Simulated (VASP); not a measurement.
Here is a VASP 6.6.1 calculation.

POSCAR

```
AcSe
1.0
    0.0000000000      3.1573935215      3.1573935215
    3.1573935215      0.0000000000      3.1573935215
    3.1573935215      3.1573935215      0.0000000000
Ac Se
1 1
Direct
    0.5000000000      0.5000000000      0.5000000000
    0.0000000000      0.0000000000      0.0000000000
```

The input INCAR.step1:

```
SYSTEM = AcSe
PREC     = Accurate       ! precision mode
ENCUT    = 520            ! plane-wave cutoff, eV
ISMEAR   = -5             ! smearing method
SIGMA    = 0.05           ! smearing width, eV
LREAL    = .False.        ! projectors in reciprocal space
LASPH    = .True.         ! aspherical terms in the spheres
NELM     = 100            ! most SCF steps
LMAXMIX  = 6              ! l up to which the mixer works
GGA      = PE             ! functional
ALGO     = Normal         ! electronic algorithm
EDIFF    = 1E-4           ! SCF threshold, eV
LWAVE    = .True.         ! write WAVECAR
LCHARG   = .False.        ! write CHGCAR
```

File INCAR.step2:

```
SYSTEM = AcSe
PREC     = Accurate       ! precision mode
ENCUT    = 520            ! plane-wave cutoff, eV
EDIFF    = 1E-6           ! SCF threshold, eV
ISMEAR   = 0              ! smearing method
SIGMA    = 0.05           ! smearing width, eV
LREAL    = .False.        ! projectors in reciprocal space
LASPH    = .True.         ! aspherical terms in the spheres
NELM     = 100            ! most SCF steps
ALGO     = Normal         ! electronic algorithm
ISIF     = 2              ! what is computed and relaxed
LWAVE    = .False.        ! write WAVECAR
LCHARG   = .False.        ! write CHGCAR
LMAXMIX  = 6              ! l up to which the mixer works
METAGGA  = R2SCAN         ! meta-GGA
LMIXTAU  = .True.       
LORBIT   = 11             ! projections on sites
ISTART   = 1
```

The input KPOINTS:

```
regular mesh
0
Gamma
  10 10 10
  0 0 0
```

Potentials or basis: VASP PAW PBE potentials, release 64 (Ac, Se).

Command:

```console
$ cat potpaw_PBE.64/Ac/POTCAR potpaw_PBE.64/Se/POTCAR > POTCAR
$ cp INCAR.step1 INCAR
$ mpirun -np 1 vasp_std > vasp.out
$ cp INCAR.step2 INCAR
$ mpirun -np 1 vasp_std > vasp.out
```

What does it give for the pressure?

0.0 GPa.

What does it give for the band gap on the k mesh?

Zero (an odd number of electrons rules out a gap without spin polarisation).

Caveat: the PAW data sets were made with another functional, which shifts forces and pressure a little; spin-orbit coupling is left out, which moves the levels of the heavy elements; an odd number of electrons without spin polarisation forces a metal; a magnetic or distorted state may lie lower.

Run time: the r2SCAN single point behind this (2 atoms in its input) took 2.2 min of wall time on one MPI rank of Intel Xeon Platinum 8259CL (Skylake/Cascade Lake). The host was shared with other jobs.
